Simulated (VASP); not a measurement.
**AlCo: single point with PBE**

The system is AlCo.

```
CELL_PARAMETERS angstrom
2.85175 0.00000 0.00000
0.00000 2.85175 0.00000
0.00000 0.00000 2.85175
ATOMIC_POSITIONS crystal
Co 0.00000 0.00000 0.00000
Al 0.50000 0.50000 0.50000
```

| Property | Result |
| --- | --- |
| Program | VASP 6.6.1 |
| Task | single point |
| Functional | PBE |
| Potentials or basis | VASP PAW PBE potentials, release 64 (Co, Al) |
| Cutoff | 600 eV |
| k mesh | 14 × 14 × 14 |
| Occupations | gaussian, width 0.1 eV |
| Spin | no spin polarisation |
| Dipole correction | no |
| Further INCAR settings | ALGO = Normal; EDIFF = 1e-06; NBANDS = 13 |

* Pressure: 0.0 GPa
* Band gap on the k mesh: zero (bands 6 and 7 overlap by 2.63 eV)

Levels at points of the mesh, in eV from the Fermi level:
| k point | band 3 | band 4 | band 5 | band 6 | band 7 | band 8 | band 9 | band 10 |
| --- | --- | --- | --- | --- | --- | --- | --- | --- |
| (0.00, 0.00, 0.00) | -2.96 | -0.85 | -0.85 | -0.85 | 5.94 | 5.94 | 5.94 | 8.71 |
| (0.50, 0.00, 0.00) | -2.38 | -1.72 | -1.72 | -0.74 | 0.16 | 8.38 | 10.59 | 10.59 |
| (0.50, 0.50, 0.00) | -2.69 | -2.69 | -1.51 | -1.51 | -0.25 | 2.41 | 3.43 | 12.71 |
| (0.50, 0.50, 0.50) | -3.94 | -0.21 | -0.21 | 2.38 | 2.38 | 2.38 | 4.08 | 5.30 |

It took 31 s on 1 thread of Intel Xeon 8481C, on a shared host, peak memory 0.17 GiB.

Caveat: the run has no spin polarisation. Spin polarisation is off, so any magnetic state and its effect on volume and gap are missing.
